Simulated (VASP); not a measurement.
# AlNi (Pm) in VASP: further runs, part 2 of 2

VASP 6.6.1. The steps go on from the part before.

**3. Single point, PBEsol (atom 1 (Al) moved by (-0.100, -0.100) A along [1 1 0] and z)**

Input file INCAR:

```
SYSTEM = AlNi
PREC = Accurate
ENCUT = 520
EDIFF = 1E-6
ISMEAR = 0
SIGMA = 0.15
LREAL = .False.
LASPH = .True.
NELM = 100
ALGO = Fast
ISIF = 2
LWAVE = .False.
LCHARG = .False.
GGA = PS
NBANDS = 14
```

Input file KPOINTS:

```
regular mesh
0
Gamma
  20 20 20
  0 0 0
```

Input file POSCAR:

```
AlNi
1.0
    2.0213280871     -2.0213497883      0.0000000000
    2.0213280871      2.0213497883      0.0000000000
    0.0000000000      0.0000000000      2.8694088109
Al Ni
1 1
Direct
   -0.0000001878     -0.0349820986     -0.0348503844
    0.5000000000      0.5000000000      0.5000000000
```

Potentials or basis: VASP PAW PBE potentials, release 64 (Al, Ni).

Run with:

```
> cat potpaw_PBE.64/Al/POTCAR potpaw_PBE.64/Ni/POTCAR > POTCAR
> mpirun -np 1 vasp_std > vasp.out
```

OUTCAR:

```text
SYSTEM = AlNi
   PREC = Accurate
   ENCUT = 520
   EDIFF = 1E-6
   ISMEAR = 0
   LREAL = .False.
   LASPH = .True.
   NELM = 100
   ISIF = 2
   GGA = PS

 ion  position               nearest neighbor table
   1  1.000  0.965  0.965-   2 2.36   2 2.36   2 2.48   2 2.48   2 2.48   2 2.48   2 2.60   2 2.60

   2  0.500  0.500  0.500-   1 2.36   1 2.36   1 2.48   1 2.48   1 2.48   1 2.48   1 2.60   1 2.60

  LATTYP: Found a base centered orthorhombic cell.
 ALAT       =     4.0426561742
 B/A-ratio  =     1.0000107361
 C/A-ratio  =     0.7097830454

  Lattice vectors:

 A1 = (   2.0213280871,  -2.0213497883,   0.0000000000)
 A2 = (   2.0213280871,   2.0213497883,   0.0000000000)
 A3 = (   0.0000000000,   0.0000000000,   2.8694088109)

Analysis of symmetry for initial positions (statically):
=====================================================================
 Subroutine PRICEL returns:
 Original cell was already a primitive cell.

 Routine SETGRP: Setting up the symmetry group for a
 base centered orthorhombic supercell.

 Subroutine GETGRP returns: Found  1 space group operations
 (whereof  1 operations were pure point group operations)
 out of a pool of  8 trial point group operations.

The static configuration has the point symmetry C_1 .

Analysis of symmetry for dynamics (positions and initial velocities):
=====================================================================
 Subroutine PRICEL returns:
 Original cell was already a primitive cell.

 Routine SETGRP: Setting up the symmetry group for a
 base centered orthorhombic supercell.

 Subroutine GETGRP returns: Found  1 space group operations
 (whereof  1 operations were pure point group operations)
 out of a pool of  8 trial point group operations.

The dynamic configuration has the point symmetry C_1 .

 Subroutine INISYM returns: Found  1 space group operations
 (whereof  1 operations are pure point group operations),
 and found     1 'primitive' translations

----------------------------------------------------------------------------------------

[... 124 lines left out ...]
 RMM-DIIS sequential band-by-band and
 Gauss-broadening in eV      SIGMA  =   0.15
  energy-cutoff  :      520.00
  volume of cell :       23.45
 maximum number of plane-waves:       655
 NGX is ok and might be reduce to    24

 number of electron      13.0000011 magnetization

 Free energy of the ion-electron system (eV)
  ---------------------------------------------------
  ext. energy  EPLUGINS =         0.00000000
  ---------------------------------------------------
  free energy    TOTEN  =       -11.52693605 eV

  energy without entropy =      -11.51721194  energy(sigma->0) =      -11.52207400

 E-fermi :  10.1482     XC(G=0): -12.2565

 val. band max:       10.1476082033   @ k =   0.3500   0.4000   0.5000
 cond. band min:      10.1495023105   @ k =  -0.4000  -0.4000   0.2000
 fundamental gap:      0.0018941072
 Fermi energy:        10.1482180039

 k-point     1 :       0.0000    0.0000    0.0000
  band No.  band energies     occupation
      1      -1.1153      2.00000
      2       6.7964      2.00000
      3       6.8062      2.00000
      4       8.5368      2.00000
      5       8.5577      2.00000
      6       8.5690      2.00000
      7      15.6528      0.00000
      8      15.7891      0.00000
      9      15.7976      0.00000
     10      18.3810      0.00000
     11      18.4121      0.00000
     12      24.0984      0.00000
     13      31.0897      0.00000
     14      31.1171      0.00000
[... 377 lines left out ...]
      1      -0.8817      2.00000
      2       6.7984      2.00000
      3       6.8443      2.00000
      4       8.4510      2.00000
      5       8.4784      2.00000
      6       8.5401      2.00000
      7      14.1808      0.00000
      8      15.4719      0.00000
      9      16.0087      0.00000
     10      18.7357      0.00000
     11      20.0314      0.00000
     12      24.8863      0.00000
     13      28.9208      0.00000
     14      29.4680      0.00000

 [... further k-points ...]

------------------------ aborting loop because EDIFF is reached ----------------------------------------

  FORCE on cell =-STRESS in cart. coord.  units (eV):
  Direction    XX          YY          ZZ          XY          YZ          ZX
  --------------------------------------------------------------------------------------
  -------------------------------------------------------------------------------------
  Total        0.2759476      0.2755456      0.1902162     -0.0427749      0.1586411      0.1586515
  in kB       18.8554348     18.8279662     12.9974293     -2.9227989     10.8399085     10.8406210
  external PRESSURE =      16.8936101 kB  Pullay stress =       0.0000000 kB

 VOLUME and BASIS-vectors are now :
 -----------------------------------------------------------------------------
  energy-cutoff  :      520.00
  volume of cell :       23.45
      direct lattice vectors                 reciprocal lattice vectors
     2.021328087 -2.021349788  0.000000000     0.247362120 -0.247359464  0.000000000
     2.021328087  2.021349788  0.000000000     0.247362120  0.247359464  0.000000000
     0.000000000  0.000000000  2.869408811     0.000000000  0.000000000  0.348503844

 POSITION                                       TOTAL-FORCE (eV/Angst)
 -----------------------------------------------------------------------------------
      3.97195     -0.07071      2.76941         0.456499      0.456455      0.646924
      2.02133      0.00000      1.43470        -0.456499     -0.456455     -0.646924
 -----------------------------------------------------------------------------------
    total drift:                                0.000127      0.000126      0.000103

  FREE ENERGIE OF THE ION-ELECTRON SYSTEM (eV)
  ---------------------------------------------------
  free  energy   TOTEN  =       -11.5269360490 eV

  energy  without entropy=      -11.5172119412  energy(sigma->0) =      -11.52207400
```

Wall time 6.5 min (1 thread of Intel Xeon 6975P-C (Granite Rapids), shared host); peak memory 1.3 GiB.

Results:

- Free energy: -11.5269 eV
- Pressure: 1.7 GPa
- Largest force: 0.914 eV/Å
- Band gap on the k mesh: zero (an odd number of electrons rules out a gap without spin polarisation)

Forces on the atoms (eV/Å):
```
Al   0.456  0.456  0.647
Ni  -0.456 -0.456 -0.647
```

Stress tensor (GPa, compression positive):
```
 1.89 -0.29  1.08
-0.29  1.88  1.08
 1.08  1.08  1.30
```

Caveat: the cell differs from its parent crystal (atom 1 (Al) moved by (-0.100, -0.100) A along [1 1 0] and z); the PAW data sets were made with another functional, which shifts forces and pressure a little. Spin polarisation is off, so any magnetic state and its effect on volume and gap are missing.
